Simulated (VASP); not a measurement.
A run of VASP 6.6.1 is set up as follows.

The input INCAR:

```
SYSTEM = AlAs
ALGO = Normal
EDIFF = 1E-8
ENCUT = 510
GGA = PS
GGA_COMPAT = .FALSE.
IBRION = 8
ISIF = 2
ISMEAR = 0
LASPH = .TRUE.
LCHARG = .FALSE.
LEPSILON = .TRUE.
LREAL = .FALSE.
LWAVE = .FALSE.
NBANDS = 16
NELM = 120
NSW = 1
PREC = Accurate
SIGMA = 0.01
```

The input KPOINTS:

```
k-points
0
G
  8 8 8
  0 0 0
```

The input POSCAR:

```
AlAs
1.0
    0.0000000000      2.8560888448      2.8560888448
    2.8560888448      0.0000000000      2.8560888448
    2.8560888448      2.8560888448      0.0000000000
Al As
1 1
Direct
    0.0000000000      0.0000000000      0.0000000000
    0.7500000000      0.7500000000      0.7500000000
```

Potentials or basis: VASP PAW PBE potentials, release 64 (Al, As_d).

Command:

```sh
$ cat potpaw_PBE.64/Al/POTCAR potpaw_PBE.64/As_d/POTCAR > POTCAR
$ mpirun -np 1 vasp_std > vasp.out
```

Q: What does it give for the electronic dielectric tensor (diagonal)?

A: 10.24.

Q: What does it give for the Born charges (mean of the diagonal)?

A: Al +2.19; As -2.19 e.

Q: Estimate the highest phonon frequency at Γ, LO-TO splitting left out.

A: 345 cm⁻¹.

Born effective charge tensors (e):
atom 1, Al
```
2.19 0.00 0.00
0.00 2.19 0.00
0.00 0.00 2.19
```
atom 2, As
```
-2.19  0.00  0.00
 0.00 -2.19  0.00
 0.00  0.00 -2.19
```

Caveat: the cell stands under pressure or tension, which shifts response properties.

Time and hardware: the PBEsol phonon run behind this took 15 min (wall time) on one MPI rank of Intel Xeon Platinum 8259CL (Skylake/Cascade Lake). The host was shared, so the time is rough.
